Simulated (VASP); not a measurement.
The system is TePb4S3.

```
Pb Te S
1.0
     6.06250    0.00000    0.00000
     0.00000    6.06250    0.00000
     0.00000    0.00000    6.06250
Pb Te S
4 1 3
Direct
  0.00000 0.00000 0.00000
  0.00000 0.50000 0.50000
  0.50000 0.00000 0.50000
  0.50000 0.50000 0.00000
  0.50000 0.50000 0.50000
  0.00000 0.00000 0.50000
  0.00000 0.50000 0.00000
  0.50000 0.00000 0.00000
```

* Program: VASP 6.6.1
* Task: relaxation of cell and atoms
* Functional: LDA
* Potentials or basis: VASP PAW LDA potentials, release 64 (Pb_d, Te, S)
* Cutoff: 500 eV
* k mesh: 4 × 4 × 4
* Occupations: fermi-dirac, width 0.02 eV
* Spin: no spin polarisation

At the start: pressure -1.7 GPa; volume 27.85 Å³/atom.

How do energy, volume and symmetry change on relaxing?

Over 3 steps the energy falls by 4.6 meV/atom and the volume is 27.00 Å³/atom (-3.1 %); space group Pm-3m (No. 221, to 0.1 Å) before and after.

Step by step:
```tsv
step	energy change (eV)	largest force (eV/Å)	pressure (GPa)	volume (Å³)
1	0.0000	0.0000	-1.68	222.82
2	-0.0318	0.0000	0.70	213.51
3	-0.0371	0.0000	0.00	215.98
```

Final structure:
```
Pb Te S
1.0
     5.99986    0.00000    0.00000
     0.00000    5.99986    0.00000
     0.00000    0.00000    5.99986
Pb Te S
4 1 3
Direct
  0.00000 0.00000 0.00000
  0.00000 0.50000 0.50000
  0.50000 0.00000 0.50000
  0.50000 0.50000 0.00000
  0.50000 0.50000 0.50000
  0.00000 0.00000 0.50000
  0.00000 0.50000 0.00000
  0.50000 0.00000 0.00000
```

The LDA cell relaxation behind this (8 atoms in its input) took 2.5 min (wall time) on one MPI rank of virtual AMD Turin. The command was `mpirun -np 1 vasp_std > vasp.out`. The host was shared with other jobs.
